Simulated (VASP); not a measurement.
A run of VASP 6.6.1:

File INCAR:

```
SYSTEM = La2N3O
  PREC = Accurate
  ENCUT = 600
  EDIFF = 1E-6
  ISMEAR = 0
  SIGMA = 0.2
  LREAL = .False.
  LASPH = .True.
  NELM = 200
  ALGO = Normal
  ISIF = 2
  LWAVE = .False.
  LCHARG = .False.
  GGA = PE
  NBANDS = 30
  GGA_COMPAT = .False.
  LMAXMIX = 6
```

Contents of KPOINTS:

```
Automatic mesh
0
Gamma
  4 4 4
  0 0 0
```

The input POSCAR:

```
La2N3O
1.0
    3.3702547592     -3.5877537918      0.0000000000
    3.3702547592      3.5877537918      0.0000000000
    0.0000000000      0.0000000000      3.6769843097
La N O
2 3 1
Direct
    0.5000000000      0.0000000000      0.5000000000
    0.0000000000      0.5000000000      0.5000000000
    0.5951755641      0.4048244359      0.0000000000
    0.4048244359      0.5951755641      0.0000000000
    0.5000000000      0.5000000000      0.5000000000
    0.0000000000      0.0000000000      0.0000000000
```

Potentials or basis: VASP PAW PBE potentials, release 64 (La, N, O).

Run with:

```console
$ cat potpaw_PBE.64/La/POTCAR potpaw_PBE.64/N/POTCAR potpaw_PBE.64/O/POTCAR > POTCAR
$ mpirun -np 1 vasp_std > vasp.out
```

Hardware: 1 thread of Intel(R) Xeon(R) Processor (Emerald Rapids), on a shared host.

How long does it take, and how much memory?

Run time: 2.3 min on 1 thread of Intel(R) Xeon(R) Processor (Emerald Rapids), on a shared host, peak memory 0.26 GiB. Counts: scf iterations 16, k points 21.
